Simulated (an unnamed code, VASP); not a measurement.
# Two plane-wave programs on GeF

```
F Ge
1.0
     0.00000    2.54456    2.54456
     2.54456    0.00000    2.54456
     2.54456    2.54456    0.00000
F Ge
1 1
Direct
  0.50000 0.50000 0.50000
  0.00000 0.00000 0.00000
```

Alike in both runs: functional r2SCAN; k mesh 6 × 6 × 6; occupations fermi-dirac, width 0.025 eV; no spin polarisation.

The unnamed code relaxed the structure, and its values are those at the end. VASP's run is a single point on that final structure, the one shown.

```csv
,VASP,unnamed code
version,VASP 6.6.1,unnamed code
potentials or method,"VASP PAW PBE potentials, release 64 (F, Ge_d)",PAW plane waves
plane-wave cutoff (eV),660,500
valence electrons in the cell,21,21
```

```tsv
	VASP	unnamed code	unnamed code less VASP
gap on the k mesh at the Fermi level (eV)	none	none	-
pressure (GPa)	-0.4	0.0	+0.39
```

VASP's potentials were made for PBE, not for r2SCAN. A gap of «none» marks a metal or a gap that the smearing closes. The functional is the same, so the differences come from potentials, cutoffs and numerics.

Cost of the runs:

|  | unnamed code | VASP |
| --- | --- | --- |
| wall time | 9.1 s | not given |
| run on | 1 thread | 1 core |
| processor | Arm Neoverse V1 | Intel Xeon 8481C |
| launch command | `dft run input.yaml --threads 1 --pin off --max-ram 2560MiB --backend cpu --events-out ev --progress --plain --runs-dir out` | `mpirun -np 1 vasp_std > vasp.out` |

Each time is that of a single run on a host shared with other jobs, which can slow it. The unnamed code's time covers its whole relaxation, of 5 steps. The unnamed code was a development build.
